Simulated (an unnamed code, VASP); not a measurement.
# B in VASP and in the unnamed code

```
B
1.0
     2.44947    1.41420    4.18204
    -2.44947    1.41420    4.18204
     0.00000   -2.82840    4.18204
B
12
Direct
  0.01027 0.65408 0.01027
  0.01027 0.01027 0.65408
  0.65408 0.01027 0.01027
  0.98973 0.34592 0.98973
  0.34592 0.98973 0.98973
  0.98973 0.98973 0.34592
  0.22103 0.63063 0.22103
  0.22103 0.22103 0.63063
  0.63063 0.22103 0.22103
  0.77897 0.36937 0.77897
  0.36937 0.77897 0.77897
  0.77897 0.77897 0.36937
```

Alike in both runs: task relaxation of cell and atoms; functional PBE; dispersion D3(BJ); k mesh 9 × 9 × 9; occupations gaussian, width 0.02 eV; no spin polarisation.

```csv
,VASP,unnamed code
version,VASP 6.6.1,unnamed code
potentials or method,"VASP PAW PBE potentials, release 64 (B)","scalar-relativistic, plane waves, PAW"
plane-wave cutoff (eV),600,420
valence electrons in the cell,36,36
```

```tsv
	VASP	unnamed code	unnamed code less VASP
gap on the k mesh at the Fermi level, each at its own relaxed structure (eV)	1.38	1.39	+0.010
relaxed volume (Å³/atom)	7.08	7.08	-0.001
relaxed length of the cell vector where the two differ most in proportion (Å)	5.013	5.013	-0.0001
```

Time and hardware:

- unnamed code: 13 s of wall time on 2 threads of an AMD EPYC 9R45 (Zen 5), started by `dft run input.yaml --threads 2 --pin off --max-ram 5120MiB --backend cpu --events-out ev --progress --plain --runs-dir out`.

Each run was timed once on a shared host, so it is rough. The unnamed code's time covers its whole relaxation, of 7 steps. The unnamed code was a development build.
